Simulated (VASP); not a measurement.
# Ru (P6/mmm) in VASP: a series of runs

The runs below take Ru through single point, with r2SCAN.

Everything below comes from runs of VASP 6.6.1. Logs are shortened: lines on timing, memory, paths and dates and some standing lists are left out, and cuts for length are marked.

## 1. The cell of the first run

Symmetry: P6/mmm, No. 191, hexagonal system. The conventional cell has a = 4.238 Å, b = 4.238 Å, c = 2.667 Å, α = 90.00°, β = 90.00°, γ = 120.00°. Ru (site symmetry 6/mmm) has 14 Ru at 2.67 to 2.79 Å within 3.5 Å. Within 3.2 Å of Ru (site symmetry -6m2) lie 11 Ru at 2.45 to 2.79 Å.

This isn't the form of Ru at room conditions, which is hcp.

## 2. Single point, r2SCAN

POSCAR

```
Ru
1.0
    4.2377256337      0.0000000000      0.0000000000
   -2.1188628169      3.6699780530      0.0000000000
    0.0000000000      0.0000000000      2.6666450869
Ru
3
Direct
    0.0000000000      0.0000000000      0.0000000000
    0.3333333333      0.6666666667      0.5000000000
    0.6666666667      0.3333333333      0.5000000000
```

INCAR.step1

```
SYSTEM = Ru
ALGO     = Normal         ! electronic algorithm
EDIFF    = 1E-4           ! SCF threshold, eV
ENCUT    = 520            ! plane-wave cutoff, eV
GGA      = PE             ! functional
ISMEAR   = 0              ! smearing method
LASPH    = .TRUE.         ! aspherical terms in the spheres
LCHARG   = .FALSE.        ! write CHGCAR
LREAL    = .FALSE.        ! projectors in reciprocal space
LWAVE    = .TRUE.         ! write WAVECAR
NBANDS   = 28             ! bands
NELM     = 80             ! most SCF steps
PREC     = Accurate       ! precision mode
SIGMA    = 0.1            ! smearing width, eV
```

INCAR.step2

```
SYSTEM = Ru
ALGO     = Normal         ! electronic algorithm
EDIFF    = 1E-7           ! SCF threshold, eV
ENCUT    = 520            ! plane-wave cutoff, eV
ISIF     = 2              ! what is computed and relaxed
ISMEAR   = 0              ! smearing method
ISTART   = 1            
LASPH    = .TRUE.         ! aspherical terms in the spheres
LCHARG   = .TRUE.         ! write CHGCAR
LELF     = .TRUE.         ! ELF
LMIXTAU  = .TRUE.       
LREAL    = .FALSE.        ! projectors in reciprocal space
LVHAR    = .TRUE.       
LWAVE    = .FALSE.        ! write WAVECAR
METAGGA  = R2SCAN         ! meta-GGA
NBANDS   = 28             ! bands
NELM     = 80             ! most SCF steps
PREC     = Accurate       ! precision mode
SIGMA    = 0.1            ! smearing width, eV
```

KPOINTS

```
k-points
0
G
  12 12 16
  0 0 0
```

Potentials or basis: VASP PAW PBE potentials, release 64 (Ru_pv).

Command:

```
cat potpaw_PBE.64/Ru_pv/POTCAR > POTCAR
cp INCAR.step1 INCAR
mpirun -np 1 vasp_std > vasp.out
cp INCAR.step2 INCAR
mpirun -np 1 vasp_std > vasp.out
```

OUTCAR:

```text
SYSTEM = Ru
   EDIFF = 1E-7
   ENCUT = 520
   ISIF = 2
   ISMEAR = 0
   ISTART = 1
   LASPH = .TRUE.
   LREAL = .FALSE.
   METAGGA = R2SCAN
   NELM = 80
   PREC = Accurate

 ion  position               nearest neighbor table
   1  0.000  0.000  0.000-   2 2.79   3 2.79   2 2.79   3 2.79   2 2.79   2 2.79   3 2.79   3 2.79
                             3 2.79   3 2.79   2 2.79   2 2.79
   2  0.333  0.667  0.500-   3 2.45   3 2.45   3 2.45   1 2.79   1 2.79   1 2.79   1 2.79   1 2.79
                             1 2.79
   3  0.667  0.333  0.500-   2 2.45   2 2.45   2 2.45   1 2.79   1 2.79   1 2.79   1 2.79   1 2.79
                             1 2.79

  LATTYP: Found a hexagonal cell.
 ALAT       =     4.2377256337
 C/A-ratio  =     0.6292632694

  Lattice vectors:

 A1 = (   4.2377256337,   0.0000000000,   0.0000000000)
 A2 = (  -2.1188628169,   3.6699780530,   0.0000000000)
 A3 = (   0.0000000000,   0.0000000000,   2.6666450869)

Analysis of symmetry for initial positions (statically):
=====================================================================
 Subroutine PRICEL returns:
 Original cell was already a primitive cell.

 Routine SETGRP: Setting up the symmetry group for a
 hexagonal supercell.

 Subroutine GETGRP returns: Found 24 space group operations
 (whereof 24 operations were pure point group operations)
 out of a pool of 24 trial point group operations.

The static configuration has the point symmetry D_6h.

Analysis of symmetry for dynamics (positions and initial velocities):
=====================================================================
 Subroutine PRICEL returns:
 Original cell was already a primitive cell.

 Routine SETGRP: Setting up the symmetry group for a
 hexagonal supercell.

 Subroutine GETGRP returns: Found 24 space group operations
 (whereof 24 operations were pure point group operations)
 out of a pool of 24 trial point group operations.

The dynamic configuration has the point symmetry D_6h.

 Subroutine INISYM returns: Found 24 space group operations
 (whereof 24 operations are pure point group operations),
 and found     1 'primitive' translations

----------------------------------------------------------------------------------------

                                     Primitive cell

  volume of cell :      41.4726

  direct lattice vectors                    reciprocal lattice vectors
     4.237725634  0.000000000  0.000000000     0.235975636  0.136240597  0.000000000
    -2.118862817  3.669978053  0.000000000     0.000000000  0.272481193  0.000000000
     0.000000000  0.000000000  2.666645087     0.000000000  0.000000000  0.375003035

  length of vectors
     4.237725634  4.237725634  2.666645087     0.272481193  0.272481193  0.375003035

  position of ions in fractional coordinates (direct lattice)
     0.000000000  0.000000000  0.000000000
     0.333333333  0.666666667  0.500000000
     0.666666667  0.333333333  0.500000000

  ion indices of the primitive-cell ions
   primitive index   ion index
                 1           1
                 2           2
                 3           3

----------------------------------------------------------------------------------------

 KPOINTS: k-points

Automatic generation of k-mesh.
 Grid dimensions read from file:
 generate k-points for:   12   12   16

 Generating k-lattice:

  Cartesian coordinates                     Fractional coordinates (reciprocal lattice)
     0.019664636  0.011353383  0.000000000     0.083333333  0.000000000  0.000000000
     0.000000000  0.022706766  0.000000000     0.000000000  0.083333333  0.000000000
     0.000000000  0.000000000  0.023437690     0.000000000  0.000000000  0.062500000

  Length of vectors
     0.022706766  0.022706766  0.023437690

  Shift w.r.t. Gamma in fractional coordinates (k-lattice)
     0.000000000  0.000000000  0.000000000

 Subroutine IBZKPT returns following result:
 ===========================================

 Found    171 irreducible k-points:

 Following reciprocal coordinates:
            Coordinates               Weight
  0.000000  0.000000  0.000000      1.000000
  0.083333  0.000000  0.000000      6.000000
  0.166667  0.000000  0.000000      6.000000
  0.250000  0.000000  0.000000      6.000000
  0.333333  0.000000  0.000000      6.000000
  0.416667 -0.000000  0.000000      6.000000
[... 16 lines left out ...]
  0.250000  0.000000  0.062500     12.000000
  0.333333  0.000000  0.062500     12.000000
 [... further k-points ...]
   k-points           NKPTS =    171   k-points in BZ     NKDIM =    171   number of bands    NBANDS=     28
   number of dos      NEDOS =    301   number of ions     NIONS =      3
   total plane-waves  NPLWV =  20480
   dimension x,y,z NGX =    32 NGY =   32 NGZ =   20
   dimension x,y,z NGXF=    64 NGYF=   64 NGZF=   40
   ions per type =               3
   NGX,Y,Z   is equivalent  to a cutoff of  12.55, 12.55, 12.47 a.u.
   NGXF,Y,Z  is equivalent  to a cutoff of  25.11, 25.11, 24.94 a.u.
 SYSTEM =  Ru
   PREC   = accura    normal or accurate (medium, high low for compatibility)
   ISTART =      1    job   : 0-new  1-cont  2-samecut
   ICHARG =      0    charge: 1-file 2-atom 10-const
   ISPIN  =      1    spin polarized calculation?
   LNONCOLLINEAR =      F non collinear calculations
   LSORBIT =      F    spin-orbit coupling
   LASPH  =      T    aspherical Exc in radial PAW
   ENCUT  =  520.0 eV  38.22 Ry    6.18 a.u.   7.88  7.88  4.96*2*pi/ulx,y,z
   NELM   =     80;   NELMIN=  2; NELMDL=  0     # of ELM steps
   EDIFF  = 0.1E-06   stopping-criterion for ELM
   LREAL  =      F    real-space projection
   EDIFFG = 0.1E-05   stopping-criterion for IOM
   NSW    =      0    number of steps for IOM
   IBRION =     -1    ionic relax: 0-MD 1-quasi-New 2-CG
   NFREE  =      0    steps in history (QN), initial steepest desc. (CG)
   ISIF   =      2    stress and relaxation
   ISYM   =      2    0-nonsym 1-usesym 2-fastsym
   POTIM  = 0.5000    time-step for ionic-motion
   TEBEG  =    0.0;   TEEND  =   0.0 temperature during run
   PSTRESS=    0.0 pullay stress
   NELECT =      42.0000    total number of electrons
   NUPDOWN=      -1.0000    fix difference up-down
   EMIN   =  10.00;   EMAX   =-10.00  energy-range for DOS
   EFERMI =   0.00;   METHOD = LEGACY
   ISMEAR =     0;   SIGMA  =   0.10  broadening in eV -4-tet -1-fermi 0-gaus
   EFERMI_NEDOS =   21; number of points for ismear=-14 and -15
   IALGO  =     38    algorithm
   IMIX   =      4    mixing-type and parameters
     AMIX     =   0.40;   BMIX     =  1.00
     AMIX_MAG =   1.60;   BMIX_MAG =  1.00
  volume/ion in A,a.u.               =      13.82        93.29
  Fermi-wavevector in a.u.,A,eV,Ry     =   1.644009  3.106726 36.773341  2.702764
  Thomas-Fermi vector in A             =   2.734047
   LORBIT       =      0    0 simple, 1 ext, 2 COOP (PROOUT), +10 PAW based schemes
   METAGGA = R2SCAN    functional components
   LHFCALC =     F    Hartree Fock is set to
   AEXX    =    0.0000 exact exchange contribution
   IVDW    =     0    specifies the selected vdW correction
   LEPSILON=     F    determine dielectric tensor
   LRPA    =     F    only Hartree local field effects (RPA)
 non-spin polarized calculation
 Gauss-broadening in eV      SIGMA  =   0.10
  energy-cutoff  :      520.00
  volume of cell :       41.47
 maximum number of plane-waves:      1136
 NGX is ok and might be reduce to    32
   NGX = 15   NGY = 15   NGZ =  9

 number of electron      42.0000001 magnetization

 Free energy of the ion-electron system (eV)
  ---------------------------------------------------
  ext. energy  EPLUGINS =         0.00000000
  ---------------------------------------------------
  free energy    TOTEN  =       -75.49066408 eV

  energy without entropy =      -75.47246353  energy(sigma->0) =      -75.48156380

 E-fermi :  12.6009     XC(G=0): -15.2520

 val. band max:       12.5956585638   @ k =   0.2500   0.0000   0.4375
 cond. band min:      12.6015125996   @ k =   0.4167   0.1667   0.4375
 fundamental gap:      0.0058540358
 Fermi energy:        12.6009259969

 k-point     1 :       0.0000    0.0000    0.0000
  band No.  band energies     occupation
      1     -32.4795      2.00000
      2     -32.4795      2.00000
      3     -32.0345      2.00000
      4     -32.0345      2.00000
      5     -31.7330      2.00000
      6     -31.4543      2.00000
[... 20 lines left out ...]
     27      20.9218      0.00000
     28      20.9223      0.00000

 k-point     2 :       0.0833    0.0000    0.0000
  band No.  band energies     occupation
      1     -32.5000      2.00000
      2     -32.4831      2.00000
      3     -32.0092      2.00000
      4     -32.0041      2.00000
      5     -31.7273      2.00000
      6     -31.4575      2.00000
[... 20 lines left out ...]
     27      20.9213      0.00000
     28      20.9955      0.00000

 k-point     3 :       0.1667    0.0000    0.0000
  band No.  band energies     occupation
      1     -32.5479      2.00000
      2     -32.4815      2.00000
      3     -31.9475      2.00000
      4     -31.9288      2.00000
      5     -31.7108      2.00000
      6     -31.4927      2.00000
[... 20 lines left out ...]
     27      19.5587      0.00000
     28      20.9215      0.00000

 k-point     4 :       0.2500    0.0000    0.0000
  band No.  band energies     occupation
      1     -32.6016      2.00000
      2     -32.4558      2.00000
      3     -31.8720      2.00000
      4     -31.8395      2.00000
      5     -31.6849      2.00000
      6     -31.6115      2.00000
[... 578 lines left out ...]
     27      19.7080      0.00000
     28      20.9215      0.00000

 k-point    23 :       0.2500    0.0000    0.0625
  band No.  band energies     occupation
      1     -32.5957      2.00000
      2     -32.4514      2.00000
      3     -31.8691      2.00000
      4     -31.8442      2.00000
      5     -31.7017      2.00000
      6     -31.6198      2.00000
[... 20 lines left out ...]
     27      18.3394      0.00000
     28      20.9216      0.00000

 k-point    24 :       0.3333    0.0000    0.0625
  band No.  band energies     occupation
      1     -32.6404      2.00000
      2     -32.3940      2.00000
      3     -31.8069      2.00000
      4     -31.7985      2.00000
      5     -31.7215      2.00000
      6     -31.6635      2.00000
[... 20 lines left out ...]
     27      17.0385      0.00000
     28      20.9216      0.00000

 [... further k-points ...]

------------------------ aborting loop because EDIFF is reached ----------------------------------------

  FORCE on cell =-STRESS in cart. coord.  units (eV):
  Direction    XX          YY          ZZ          XY          YZ          ZX
  --------------------------------------------------------------------------------------
  -------------------------------------------------------------------------------------
  Total        0.3949794      0.3949794      0.3210968     -0.0000000     -0.0000000     -0.0000000
  in kB       15.2589085     15.2589085     12.4046663     -0.0000000     -0.0000000     -0.0000000
  external PRESSURE =      14.3074944 kB  Pullay stress =       0.0000000 kB

 VOLUME and BASIS-vectors are now :
 -----------------------------------------------------------------------------
  energy-cutoff  :      520.00
  volume of cell :       41.47
      direct lattice vectors                 reciprocal lattice vectors
     4.237725634  0.000000000  0.000000000     0.235975636  0.136240597  0.000000000
    -2.118862817  3.669978053  0.000000000     0.000000000  0.272481193  0.000000000
     0.000000000  0.000000000  2.666645087     0.000000000  0.000000000  0.375003035

 POSITION                                       TOTAL-FORCE (eV/Angst)
 -----------------------------------------------------------------------------------
      0.00000      0.00000      0.00000        -0.000000      0.000000      0.000000
     -0.00000      2.44665      1.33332         0.000000     -0.000000      0.000000
      2.11886      1.22333      1.33332        -0.000000      0.000000     -0.000000
 -----------------------------------------------------------------------------------
    total drift:                               -0.000000      0.000000      0.000000

  FREE ENERGIE OF THE ION-ELECTRON SYSTEM (eV)
  ---------------------------------------------------
  free  energy   TOTEN  =       -75.4906640761 eV

  energy  without entropy=      -75.4724635251  energy(sigma->0) =      -75.48156380
```

It took 3.1 min on 1 thread of Intel Xeon 6975P-C (Granite Rapids), shared host; peak memory 0.26 GiB.

What came out:

| Item | Value |
| --- | --- |
| Free energy | -75.4907 eV |
| Pressure | 1.4 GPa |
| Band gap on the k mesh | zero (bands 21 and 22 overlap by 2.63 eV) |

Caveat: the PAW data sets were made with another functional, which shifts forces and pressure a little.

## 3. Single point, r2SCAN

This run uses another cell than the first one, of 14.09 Å³/atom.

POSCAR

```
Ru
1.0
    4.2893122621      0.0000000000      0.0000000000
   -2.1446561311      3.7146533838      0.0000000000
    0.0000000000      0.0000000000      2.6522274270
Ru
3
Direct
    0.0000000000      0.0000000000      0.0000000000
    0.3333333333      0.6666666667      0.5000000000
    0.6666666667      0.3333333333      0.5000000000
```

INCAR.step1

```
PREC = Accurate
ENCUT = 620
ISMEAR = 0
SIGMA = 0.1
LREAL = False
LASPH = True
NELM = 120
NBANDS = 31
GGA = PE
ALGO = Normal
EDIFF = 1E-5
LWAVE = True
LCHARG = False
GGA_COMPAT = False
```

INCAR.step2

```
PREC = Accurate
ENCUT = 620
EDIFF = 1E-6
ISMEAR = 0
SIGMA = 0.1
LREAL = False
LASPH = True
NELM = 120
ALGO = Normal
ISIF = 2
LWAVE = False
LCHARG = True
METAGGA = R2SCAN
LMIXTAU = True
LELF = True
LVHAR = True
NBANDS = 31
ISTART = 1
GGA_COMPAT = False
```

KPOINTS

```
regular mesh
0
Gamma
  6 6 6
```

Potentials or basis: VASP PAW PBE potentials, release 64 (Ru_sv).

Command:

```
cat potpaw_PBE.64/Ru_sv/POTCAR > POTCAR
cp INCAR.step1 INCAR
mpirun -np 1 vasp_std > vasp.out
cp INCAR.step2 INCAR
mpirun -np 1 vasp_std > vasp.out
```

It took 59 s on 1 thread of Intel Xeon 6975P-C (Granite Rapids), shared host; peak memory 0.19 GiB.

The run converged. Its results:

```
Free energy            : -75.5001 eV
Pressure               : -5.6 GPa
Band gap on the k mesh : zero (bands 24 and 25 overlap by 2.43 eV)
```

Stress tensor (GPa, compression positive):
```
-7.87  0.00  0.00
 0.00 -7.87  0.00
 0.00  0.00 -1.04
```

Levels at points of the mesh, in eV from the Fermi level:
| k point | band 20 | band 21 | band 22 | band 23 | band 24 | band 25 | band 26 | band 27 | band 28 | band 29 |
| --- | --- | --- | --- | --- | --- | --- | --- | --- | --- | --- |
| (0.00, 0.00, 0.00) | -3.07 | -2.21 | -2.21 | -1.35 | -1.35 | -1.26 | -1.26 | 1.66 | 1.66 | 9.50 |
| (0.50, 0.00, 0.00) | -2.74 | -2.49 | -1.09 | -1.02 | 0.36 | 0.80 | 0.84 | 0.85 | 1.23 | 1.25 |
| (0.00, 0.00, 0.50) | -2.23 | -2.12 | -2.12 | 0.64 | 0.64 | 1.29 | 1.29 | 2.47 | 3.65 | 4.39 |
| (0.50, 0.00, 0.50) | -2.12 | -2.09 | -0.84 | -0.53 | 0.28 | 0.89 | 1.34 | 2.13 | 3.23 | 4.43 |

Caveat: the k points lie up to 0.39 Å⁻¹ apart, too coarse for converged energies and pressures of a metal; the PAW data sets were made with another functional, which shifts forces and pressure a little.

The gap in the log of VASP goes by the Fermi energy; the results here count the filled bands.